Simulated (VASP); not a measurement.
Crystal: Au.

```
Au
1.0
     2.88000    0.00000    0.00000
    -1.44000    2.49415    0.00000
     0.00000    0.00000    4.70304
Au
2
Direct
  0.33333 0.66667 0.25000
  0.66667 0.33333 0.75000
```

This isn't the form of Au at room conditions, which is fcc.

* Program: VASP 6.6.1
* Task: relaxation of cell and atoms
* Functional: PBEsol
* Potentials or basis: VASP PAW PBE potentials, release 64 (Au)
* Cutoff: 500 eV
* k mesh: 10 × 10 × 5
* Occupations: fermi-dirac, width 0.1 eV
* Spin: no spin polarisation

At the start: pressure 1.6 GPa; volume 16.89 Å³/atom.

Q: How do energy, volume and symmetry change on relaxing?

A: Over 10 steps the energy falls by 2.7 meV/atom and the volume is 17.04 Å³/atom (+0.9 %); space group P6_3/mmc (No. 194, to 0.1 Å) before and after.

Step by step:
```tsv
step	energy change (eV)	largest force (eV/Å)	pressure (GPa)	volume (Å³)
1	0.0000	0.0000	1.59	33.78
2	0.0010	0.0000	-2.44	34.61
3	-0.0022	0.0000	-0.31	34.15
4	-0.0035	0.0000	-0.22	34.13
5	-0.0050	0.0000	-0.03	34.09
6	-0.0049	0.0000	0.47	34.00
7	-0.0054	0.0000	0.17	34.05
8	-0.0054	0.0000	0.20	34.04
9	-0.0053	0.0000	-0.51	34.19
10	-0.0055	0.0000	0.02	34.08
```

Final structure:
```cif
data_structure
_symmetry_space_group_name_H-M 'P 1'
_symmetry_Int_Tables_number 1
_cell_length_a 2.8542
_cell_length_b 2.8542
_cell_length_c 4.8311
_cell_angle_alpha 90.000
_cell_angle_beta 90.000
_cell_angle_gamma 120.000
_cell_volume 34.08
loop_
_atom_site_label
_atom_site_type_symbol
_atom_site_fract_x
_atom_site_fract_y
_atom_site_fract_z
_atom_site_occupancy
Au1 Au 0.33333 0.66667 0.25000 1
Au2 Au 0.66667 0.33333 0.75000 1
```

Caveat: the PAW data sets were made with another functional, which shifts forces and pressure a little.

Timing: the PBEsol cell relaxation behind this (2 atoms in its input) took 74 s of wall time on one MPI rank of Intel Xeon 8481C. Launch command: `mpirun -np 1 vasp_std > vasp.out`. The host was shared with other jobs, which can slow a run.
